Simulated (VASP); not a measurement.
Input of a VASP 6.6.1 run:

File INCAR:

```
SYSTEM = TiO
ALGO = Normal
EDIFF = 1E-6
ENCUT = 600
GGA_COMPAT = .False.
ISIF = 2
ISMEAR = -1
LASPH = .True.
LCHARG = .False.
LDAU = .True.
LDAUJ = 0 0
LDAUL = 2 -1
LDAUPRINT = 1
LDAUTYPE = 2
LDAUU = 1 0
LMAXMIX = 4
LREAL = .False.
LWAVE = .False.
NBANDS = 16
NELM = 200
PREC = Accurate
SIGMA = 0.05
```

The input KPOINTS:

```
k-points
0
Gamma
  9 9 9
  0 0 0
```

File POSCAR:

```
TiO
1.0
    0.0000000000      2.4692916300      2.4692916300
    2.4692916300      0.0000000000      2.4692916300
    2.4692916300      2.4692916300      0.0000000000
Ti O
1 1
Direct
    0.0000000000      0.0000000000      0.0000000000
    0.2500000000      0.2500000000      0.2500000000
```

Potentials or basis: VASP PAW LDA potentials, release 64 (Ti_sv, O).

Command:

```console
$ cat potpaw_LDA.64/Ti_sv/POTCAR potpaw_LDA.64/O/POTCAR > POTCAR
$ mpirun -np 1 vasp_std > vasp.out
```

(1) Predict the band gap on the k mesh.

(2) What does it give for the pressure?

Answers

(1) zero (bands 9 and 10 overlap by 0.40 eV).

(2) -28.4 GPa.

Caveat: the cell stands under tension; U without spin polarisation on a metal has little footing.

Cost: the LDA+U single point behind this (2 atoms in its input) took 15 s (wall time) on one MPI rank of Intel Xeon (Emerald Rapids). The host was shared, so the time is rough.
